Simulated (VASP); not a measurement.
Set up this calculation in VASP 6.6.1, as the native input.

```yaml
Task: single point
Functional: PBE
Potentials_or_basis: VASP PAW PBE potentials, release 64 (Al, N)
Cutoff: 600 eV
k_mesh: 12 × 12 × 8, shifted
Occupations: gaussian, width 0.05 eV
Spin: no spin polarisation
Dipole_correction: no
Further_INCAR_settings: ALGO = Normal; EDIFF = 1e-06; NBANDS = 16; ISYM = 0
```

The structure of AlN lies in POSCAR:

```
AlN
1.0
    0.0000000000     -2.0352630592     -2.0352630592
   -2.0352630592      0.0000000000     -2.0352630592
    2.0352630592      2.0352630592     -4.0705261183
Al N
2 2
Direct
    0.7500000000      0.7500000000      0.7500000000
    0.2500000000      0.2500000000      0.2500000000
    0.5000000000      0.5000000000      0.5000000000
    0.0000000000      1.0000000000      0.0000000000
```

The input as run:

INCAR

```
SYSTEM = AlN
  PREC = Accurate
  ENCUT = 600
  EDIFF = 1E-6
  ISMEAR = 0
  SIGMA = 0.05
  LREAL = .False.
  LASPH = .True.
  NELM = 120
  ALGO = Normal
  ISIF = 2
  LWAVE = .False.
  LCHARG = .False.
  GGA = PE
  NBANDS = 16
  ISYM = 0
  GGA_COMPAT = .False.
```

KPOINTS

```
Automatic mesh
0
Gamma
  12 12 8
  0.5 0.5 0.5
```

Potentials or basis: VASP PAW PBE potentials, release 64 (Al, N).

The run is started by

```bash
$ cat potpaw_PBE.64/Al/POTCAR potpaw_PBE.64/N/POTCAR > POTCAR
$ mpirun -np 1 vasp_std > vasp.out
```

Results of the run:

* Pressure: -0.4 GPa
* Band gap on the k mesh: 4.52 eV

Caveat: a shifted mesh leaves out Γ, where band edges can lie.

Wall time 9.3 min on 1 thread of Oxide Virtual Turin-like Processor, on a shared host, peak memory 0.38 GiB.
